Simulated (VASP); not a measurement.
# ScCr2 (P6/mmm) in VASP: a series of runs

Runs on ScCr2. Level: PBE. Tasks: relaxation of cell and atoms, single point.

Program: VASP 6.6.1. These are calculated values, not measurements. Logs are shortened: lines on timing, memory, paths and dates and some standing lists are left out, and cuts for length are marked.

**1. The cell of the first run**

It takes space group P6/mmm (No. 191, hexagonal). Conventional cell: a = 3.595 Å, b = 3.595 Å, c = 4.501 Å, α = 90.00°, β = 90.00°, γ = 120.00°. Within 4.0 Å of Sc (site symmetry 6/mmm) lie 12 Cr at 3.06 Å and 6 Sc at 3.60 Å. Cr (site symmetry -6m2) has 3 Cr at 2.08 Å within 2.7 Å.

**2. Relaxation of cell and atoms, PBE**

INCAR

```
PREC = Accurate ; ENCUT = 600
EDIFF = 1E-6 ; ISMEAR = 0
SIGMA = 0.1 ; LREAL = False
LASPH = True ; NELM = 60
ALGO = Fast ; ISIF = 3
LWAVE = False ; LCHARG = False
GGA = PE ; IBRION = 2
NSW = 100 ; EDIFFG = -0.01
```

KPOINTS

```
Automatic mesh
0
Gamma
  12 12 10
```

POSCAR

```
ScCr2
1.0
    3.5951427670      0.0000000000      0.0000000000
   -1.7975713835      3.1134849664      0.0000000000
    0.0000000000      0.0000000000      4.5010173044
Sc Cr
1 2
Direct
    0.0000000000      0.0000000000      0.0000000000
    0.3333333333      0.6666666667      0.5000000000
    0.6666666667      0.3333333333      0.5000000000
```

Potentials or basis: VASP PAW PBE potentials, release 64 (Sc_sv, Cr_pv).

Started as:

```console
cat potpaw_PBE.64/Sc_sv/POTCAR potpaw_PBE.64/Cr_pv/POTCAR > POTCAR
mpirun -np 1 vasp_std > vasp.out
```

OUTCAR:

```text
PREC = Accurate
   ENCUT = 600
   EDIFF = 1E-6
   ISMEAR = 0
   LREAL = False
   LASPH = True
   NELM = 60
   ISIF = 3
   GGA = PE
   IBRION = 2
   NSW = 100
   EDIFFG = -0.01

 ion  position               nearest neighbor table
   1  0.000  0.000  0.000-   2 3.06   3 3.06   2 3.06   3 3.06   2 3.06   2 3.06   3 3.06   3 3.06
                             3 3.06   3 3.06   2 3.06   2 3.06
   2  0.333  0.667  0.500-   3 2.08   3 2.08   3 2.08   1 3.06   1 3.06   1 3.06   1 3.06   1 3.06
                             1 3.06
   3  0.667  0.333  0.500-   2 2.08   2 2.08   2 2.08   1 3.06   1 3.06   1 3.06   1 3.06   1 3.06
                             1 3.06

  LATTYP: Found a hexagonal cell.
 ALAT       =     3.5951427670
 C/A-ratio  =     1.2519717842

  Lattice vectors:

 A1 = (   3.5951427670,   0.0000000000,   0.0000000000)
 A2 = (  -1.7975713835,   3.1134849664,   0.0000000000)
 A3 = (   0.0000000000,   0.0000000000,   4.5010173044)

Analysis of symmetry for initial positions (statically):
=====================================================================
 Subroutine PRICEL returns:
 Original cell was already a primitive cell.

 Routine SETGRP: Setting up the symmetry group for a
 hexagonal supercell.

 Subroutine GETGRP returns: Found 24 space group operations
 (whereof 24 operations were pure point group operations)
 out of a pool of 24 trial point group operations.

The static configuration has the point symmetry D_6h.

Analysis of symmetry for dynamics (positions and initial velocities):
=====================================================================
 Subroutine PRICEL returns:
 Original cell was already a primitive cell.

 Routine SETGRP: Setting up the symmetry group for a
 hexagonal supercell.

 Subroutine GETGRP returns: Found 24 space group operations
 (whereof 24 operations were pure point group operations)
 out of a pool of 24 trial point group operations.

The dynamic configuration has the point symmetry D_6h.

 Subroutine INISYM returns: Found 24 space group operations
 (whereof 24 operations are pure point group operations),
 and found     1 'primitive' translations

----------------------------------------------------------------------------------------

                                     Primitive cell

  volume of cell :      50.3818

  direct lattice vectors                    reciprocal lattice vectors
     3.595142767  0.000000000  0.000000000     0.278153071  0.160591750  0.000000000
    -1.797571384  3.113484966  0.000000000     0.000000000  0.321183500  0.000000000
     0.000000000  0.000000000  4.501017304     0.000000000  0.000000000  0.222171996

  length of vectors
     3.595142767  3.595142767  4.501017304     0.321183500  0.321183500  0.222171996

  position of ions in fractional coordinates (direct lattice)
     0.000000000  0.000000000  0.000000000
     0.333333333  0.666666667  0.500000000
     0.666666667  0.333333333  0.500000000

  ion indices of the primitive-cell ions
   primitive index   ion index
                 1           1
                 2           2
                 3           3

----------------------------------------------------------------------------------------

 KPOINTS: Automatic mesh

Automatic generation of k-mesh.
 Grid dimensions read from file:
 generate k-points for:   12   12   10

 Generating k-lattice:

  Cartesian coordinates                     Fractional coordinates (reciprocal lattice)
     0.023179423  0.013382646  0.000000000     0.083333333  0.000000000  0.000000000
     0.000000000  0.026765292  0.000000000     0.000000000  0.083333333  0.000000000
     0.000000000  0.000000000  0.022217200     0.000000000  0.000000000  0.100000000

  Length of vectors
     0.026765292  0.026765292  0.022217200

  Shift w.r.t. Gamma in fractional coordinates (k-lattice)
     0.000000000  0.000000000  0.000000000

 Subroutine IBZKPT returns following result:
 ===========================================

 Found    114 irreducible k-points:

 Following reciprocal coordinates:
            Coordinates               Weight
  0.000000  0.000000  0.000000      1.000000
  0.083333  0.000000  0.000000      6.000000
  0.166667  0.000000  0.000000      6.000000
  0.250000  0.000000  0.000000      6.000000
  0.333333  0.000000  0.000000      6.000000
  0.416667  0.000000  0.000000      6.000000
[... 16 lines left out ...]
  0.250000  0.000000  0.100000     12.000000
  0.333333  0.000000  0.100000     12.000000
 [... further k-points ...]
   k-points           NKPTS =    114   k-points in BZ     NKDIM =    114   number of bands    NBANDS=     21
   number of dos      NEDOS =    301   number of ions     NIONS =      3
   total plane-waves  NPLWV =  32400
   dimension x,y,z NGX =    30 NGY =   30 NGZ =   36
   dimension x,y,z NGXF=    60 NGYF=   60 NGZF=   72
   ions per type =               1   2
   NGX,Y,Z   is equivalent  to a cutoff of  13.87, 13.87, 13.30 a.u.
   NGXF,Y,Z  is equivalent  to a cutoff of  27.75, 27.75, 26.59 a.u.
 SYSTEM =  unknown system
   PREC   = accura    normal or accurate (medium, high low for compatibility)
   ISTART =      0    job   : 0-new  1-cont  2-samecut
   ICHARG =      2    charge: 1-file 2-atom 10-const
   ISPIN  =      1    spin polarized calculation?
   LNONCOLLINEAR =      F non collinear calculations
   LSORBIT =      F    spin-orbit coupling
   LASPH  =      T    aspherical Exc in radial PAW
   ENCUT  =  600.0 eV  44.10 Ry    6.64 a.u.   7.18  7.18  8.99*2*pi/ulx,y,z
   NELM   =     60;   NELMIN=  2; NELMDL= -5     # of ELM steps
   EDIFF  = 0.1E-05   stopping-criterion for ELM
   LREAL  =      F    real-space projection
   EDIFFG = -.1E-01   stopping-criterion for IOM
   NSW    =    100    number of steps for IOM
   IBRION =      2    ionic relax: 0-MD 1-quasi-New 2-CG
   NFREE  =      1    steps in history (QN), initial steepest desc. (CG)
   ISIF   =      3    stress and relaxation
   ISYM   =      2    0-nonsym 1-usesym 2-fastsym
   POTIM  = 0.5000    time-step for ionic-motion
   TEBEG  =    0.0;   TEEND  =   0.0 temperature during run
   PSTRESS=    0.0 pullay stress
   NELECT =      35.0000    total number of electrons
   NUPDOWN=      -1.0000    fix difference up-down
   EMIN   =  10.00;   EMAX   =-10.00  energy-range for DOS
   EFERMI =   0.00;   METHOD = LEGACY
   ISMEAR =     0;   SIGMA  =   0.10  broadening in eV -4-tet -1-fermi 0-gaus
   EFERMI_NEDOS =   21; number of points for ismear=-14 and -15
   IALGO  =     68    algorithm
   IMIX   =      4    mixing-type and parameters
     AMIX     =   0.40;   BMIX     =  1.00
     AMIX_MAG =   1.60;   BMIX_MAG =  1.00
  volume/ion in A,a.u.               =      16.79       113.33
  Fermi-wavevector in a.u.,A,eV,Ry     =   1.449905  2.739924 28.602514  2.102225
  Thomas-Fermi vector in A             =   2.567578
   LORBIT       =      0    0 simple, 1 ext, 2 COOP (PROOUT), +10 PAW based schemes
   GGA     = PE    functional components
   LHFCALC =     F    Hartree Fock is set to
   AEXX    =    0.0000 exact exchange contribution
   IVDW    =     0    specifies the selected vdW correction
   LEPSILON=     F    determine dielectric tensor
   LRPA    =     F    only Hartree local field effects (RPA)
 conjugate gradient relaxation of ions
 non-spin polarized calculation
 RMM-DIIS sequential band-by-band and
 Gauss-broadening in eV      SIGMA  =   0.10
  energy-cutoff  :      600.00
  volume of cell :       50.38
 maximum number of plane-waves:      1701
 NGX is ok and might be reduce to    30
   NGX = 15   NGY = 15   NGZ = 17

--------------------------------------- Ionic step        1  -------------------------------------------

 number of electron      35.0000018 magnetization

 Free energy of the ion-electron system (eV)
  ---------------------------------------------------
  ext. energy  EPLUGINS =         0.00000000
  ---------------------------------------------------
  free energy    TOTEN  =       -23.81405948 eV

  energy without entropy =      -23.80044742  energy(sigma->0) =      -23.80725345

------------------------ aborting loop because EDIFF is reached ----------------------------------------

  FORCE on cell =-STRESS in cart. coord.  units (eV):
  Direction    XX          YY          ZZ          XY          YZ          ZX
  --------------------------------------------------------------------------------------
  -------------------------------------------------------------------------------------
  Total        0.4256135      0.4256135     -0.4029212      0.0000000      0.0000000      0.0000000
  in kB       13.5348155     13.5348155    -12.8131854      0.0000000      0.0000000      0.0000000
  external PRESSURE =       4.7521486 kB  Pullay stress =       0.0000000 kB
[... 133 lines left out ...]
  energy  without entropy=      -23.8061109090  energy(sigma->0) =      -23.81340593

--------------------------------------- Ionic step        5  -------------------------------------------

 number of electron      35.0000022 magnetization

 Free energy of the ion-electron system (eV)
  ---------------------------------------------------
  ext. energy  EPLUGINS =         0.00000000
  ---------------------------------------------------
  free energy    TOTEN  =       -23.82069449 eV

  energy without entropy =      -23.80610794  energy(sigma->0) =      -23.81340121

 E-fermi :   6.3521     XC(G=0): -11.3997

 val. band max:        6.3511273825   @ k =   0.1667   0.0000   0.2000
 cond. band min:       6.3610388607   @ k =   0.4167   0.1667   0.0000
 fundamental gap:      0.0099114783
 Fermi energy:         6.3520610337

 k-point     1 :       0.0000    0.0000    0.0000
  band No.  band energies     occupation
      1     -42.9004      2.00000
      2     -37.0411      2.00000
      3     -37.0411      2.00000
      4     -36.1789      2.00000
      5     -35.6972      2.00000
      6     -35.4868      2.00000
[... 550 lines left out ...]
      5     -35.7998      2.00000
      6     -35.7394      2.00000
[... 13 lines left out ...]
     20       8.2125      0.00000
     21       8.5223      0.00000

 [... further k-points ...]

------------------------ aborting loop because EDIFF is reached ----------------------------------------

  FORCE on cell =-STRESS in cart. coord.  units (eV):
  Direction    XX          YY          ZZ          XY          YZ          ZX
  --------------------------------------------------------------------------------------
  -------------------------------------------------------------------------------------
  Total       -0.0058381     -0.0058381     -0.0219506      0.0000000      0.0000000      0.0000000
  in kB       -0.1856491     -0.1856491     -0.6980154      0.0000000      0.0000000      0.0000000
  external PRESSURE =      -0.3564379 kB  Pullay stress =       0.0000000 kB
[... 18 lines left out ...]
  FREE ENERGIE OF THE ION-ELECTRON SYSTEM (eV)
  ---------------------------------------------------
  free  energy   TOTEN  =       -23.8206944921 eV

  energy  without entropy=      -23.8061079370  energy(sigma->0) =      -23.81340121

 reached required accuracy - stopping structural energy minimisation
```

Run time: 7.7 min. Hardware: 1 thread of Intel Xeon Platinum 8488C (Sapphire Rapids), shared host; peak memory 0.29 GiB.

What came out:

| Item | Value |
| --- | --- |
| Free energy | -23.8207 eV |
| Energy gained by relaxing | 2.2 meV/atom |
| Ionic steps | 5 |
| Pressure after relaxing | 0.0 GPa |
| Band gap on the k mesh | zero (an odd number of electrons rules out a gap without spin polarisation) |

Step by step:
| step | energy change (eV) | largest force (eV/Å) | pressure (GPa) | volume (Å³) |
| --- | --- | --- | --- | --- |
| 1 | 0.0000 | 0.0000 | 0.48 | 50.38 |
| 2 | -0.0049 | 0.0000 | -0.63 | 50.74 |
| 3 | -0.0050 | 0.0000 | -0.83 | 50.80 |
| 4 | -0.0066 | 0.0000 | 0.20 | 50.32 |
| 5 | -0.0066 | 0.0000 | -0.04 | 50.38 |

Final structure:
```
CELL_PARAMETERS angstrom
3.62374 0.00000 0.00000
-1.81187 3.13825 0.00000
0.00000 0.00000 4.43043
ATOMIC_POSITIONS crystal
Sc 0.00000 0.00000 0.00000
Cr 0.33333 0.66667 0.50000
Cr 0.66667 0.33333 0.50000
```

Levels at points of the mesh, in eV from the Fermi level:
```csv
k point,band 15,band 16,band 17,band 18,band 19,band 20,band 21
"(0.00, 0.00, 0.00)",-0.67,-0.67,-0.20,-0.20,0.97,0.97,1.52
"(0.50, 0.00, 0.00)",-1.85,-1.60,-0.91,-0.71,-0.18,2.57,2.66
"(0.00, 0.00, 0.50)",-1.08,-1.03,-1.03,-0.11,-0.11,1.75,1.75
"(0.50, 0.00, 0.50)",-1.84,-0.76,-0.63,0.12,0.70,1.08,1.74
```

Caveat: the run has no spin polarisation. Spin polarisation is off, so any magnetic state and its effect on volume and gap are missing.

(Part 1 of 2 ends here.)
